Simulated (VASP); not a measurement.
Set up this calculation in VASP 6.6.1, as the native input.

```
Task                   : single point
Functional             : PBE
Potentials or basis    : VASP PAW PBE potentials, release 64 (Mg, O)
Cutoff                 : 520 eV
k mesh                 : 2 × 6 × 1
Occupations            : gaussian, width 0.05 eV
Spin                   : no spin polarisation
Dipole correction      : yes
Further INCAR settings : LREAL = Auto; ALGO = Normal; EDIFF = 1e-07; NBANDS = 106
```

The structure of MgO lies in POSCAR:

```
MgO
1.0
   12.7611135581      0.0000000000      0.0000000000
    0.0000000000      4.2537045194      0.0000000000
    0.0000000000      0.0000000000     18.3805567790
Mg O
20 20
Direct
    0.0000000000      0.0000000000      0.0816079740
    0.0008067691      0.5000000000      0.2015574815
    0.1658598976      0.0000000000      0.2015574815
    0.1666666667      0.5000000000      0.0816079740
    0.3333333333      0.0000000000      0.0816079740
    0.3338613239      0.5000000000      0.1966753391
    0.5010651743      0.0000000000      0.1953447896
    0.5000000000      0.5000000000      0.0816079740
    0.6666666667      0.0000000000      0.0816079740
    0.6656014923      0.5000000000      0.1953447896
    0.8328053427      0.0000000000      0.1966753391
    0.8333333333      0.5000000000      0.0816079740
   -0.0172239061      0.0000000000      0.3221371957
    0.1838905728      0.5000000000      0.3221371957
    0.3437860868      0.0000000000      0.3081557494
    0.5028269232      0.5000000000      0.3094843998
    0.6638397434      0.0000000000      0.3094843998
    0.8228805799      0.5000000000      0.3081557494
    0.0104882311      0.5000000000      0.4304911760
    0.1561784355      0.0000000000      0.4304911760
    0.1666666667      0.0000000000      0.0816079740
    0.1663011244      0.5000000000      0.2019263753
    0.0003655423      0.0000000000      0.2019263753
    0.0000000000      0.5000000000      0.0816079740
    0.5000000000      0.0000000000      0.0816079740
    0.5008724289      0.5000000000      0.1950167304
    0.3337986256      0.0000000000      0.1960183205
    0.3333333333      0.5000000000      0.0816079740
    0.8333333333      0.0000000000      0.0816079740
    0.8328680411      0.5000000000      0.1960183205
    0.6657942378      0.0000000000      0.1950167304
    0.6666666667      0.5000000000      0.0816079740
    0.1805742399      0.0000000000      0.3205541650
   -0.0139075732      0.5000000000      0.3205541650
    0.5031141820      0.0000000000      0.3121877480
    0.3434809483      0.5000000000      0.3107986398
    0.8231857183      0.0000000000      0.3107986398
    0.6635524846      0.5000000000      0.3121877480
    0.1647999776      0.5000000000      0.4341538071
    0.0018666891      0.0000000000      0.4341538071
```

These files were run (other wordings do the same):

INCAR

```
SYSTEM = MgO
ALGO = Normal
DIPOL = 0.5 0.5 0.221
EDIFF = 1E-7
ENCUT = 520
GGA = PE
IDIPOL = 3
ISIF = 2
ISMEAR = 0
LASPH = .TRUE.
LCHARG = .TRUE.
LDIPOL = .TRUE.
LELF = .TRUE.
LREAL = Auto
LUSENCCL = .FALSE.
LVACPOTAV = .TRUE.
LVHAR = .TRUE.
LWAVE = .FALSE.
NBANDS = 106
NELM = 80
PREC = Accurate
SIGMA = 0.05
```

KPOINTS

```
k-points
0
G
  2 6 1
  0 0 0
```

Potentials or basis: VASP PAW PBE potentials, release 64 (Mg, O).

Run with:

```bash
$ cat potpaw_PBE.64/Mg/POTCAR potpaw_PBE.64/O/POTCAR > POTCAR
$ mpirun -np 1 vasp_std > vasp.out
```

It gave:

| Quantity | Value |
| --- | --- |
| Largest force | 0.625 eV/Å |
| Band gap on the k mesh | 3.08 eV |

Run time: 4.5 min on 1 × NVIDIA H100 80GB with 1 thread of AMD EPYC 7R13 Processor (Zen 3) (shared host), peak memory 1.9 GiB.
